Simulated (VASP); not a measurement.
Set up this calculation in VASP 6.6.1, as the native input.

| Property | Result |
| --- | --- |
| Task | single point |
| Functional | PBE |
| Potentials or basis | VASP PAW PBE potentials, release 64 (Ba_sv) |
| Cutoff | 520 eV |
| k mesh | 25 × 25 × 25 |
| Occupations | fermi-dirac, width 0.0612256 eV |
| Spin | no spin polarisation |
| Dipole correction | no |
| Further INCAR settings | ALGO = Normal; EDIFF = 1e-07; NBANDS = 17 |

The structure of Ba lies in POSCAR:

```
Ba
1.0
    0.0000000000      3.8657794663      3.8657794663
    3.8657794663      0.0000000000      3.8657794663
    3.8657794663      3.8657794663      0.0000000000
Ba
2
Direct
    0.0000000000      0.0000000000      0.0000000000
    0.2500000000      0.2500000000      0.2500000000
```

This isn't the form of Ba at room conditions, which is bcc.

One way to write it, as run:

INCAR

```
SYSTEM = Ba
PREC     = Accurate       ! precision mode
ENCUT    = 520            ! plane-wave cutoff, eV
EDIFF    = 1E-7           ! SCF threshold, eV
ISMEAR   = -1             ! smearing method
SIGMA    = 0.06122561905347299 ! smearing width, eV
LREAL    = .False.        ! projectors in reciprocal space
LASPH    = .True.         ! aspherical terms in the spheres
NELM     = 60             ! most SCF steps
ALGO     = Normal         ! electronic algorithm
ISIF     = 2              ! what is computed and relaxed
LWAVE    = .False.        ! write WAVECAR
LCHARG   = .False.        ! write CHGCAR
GGA      = PE             ! functional
NBANDS   = 17             ! bands
```

KPOINTS

```
Automatic mesh
0
Gamma
  25 25 25
  0 0 0
```

Potentials or basis: VASP PAW PBE potentials, release 64 (Ba_sv).

The run is started by

```bash
$ cat potpaw_PBE.64/Ba_sv/POTCAR > POTCAR
$ mpirun -np 1 vasp_std > vasp.out
```

It gave:

```
Pressure               : 0.2 GPa
Band gap on the k mesh : zero (bands 10 and 11 overlap by 0.19 eV)
```

Caveat: spin-orbit coupling is left out, which moves the levels of the heavy elements.

It took 27 min on 1 thread of Intel Xeon 8259CL, on a shared host, peak memory 0.84 GiB.
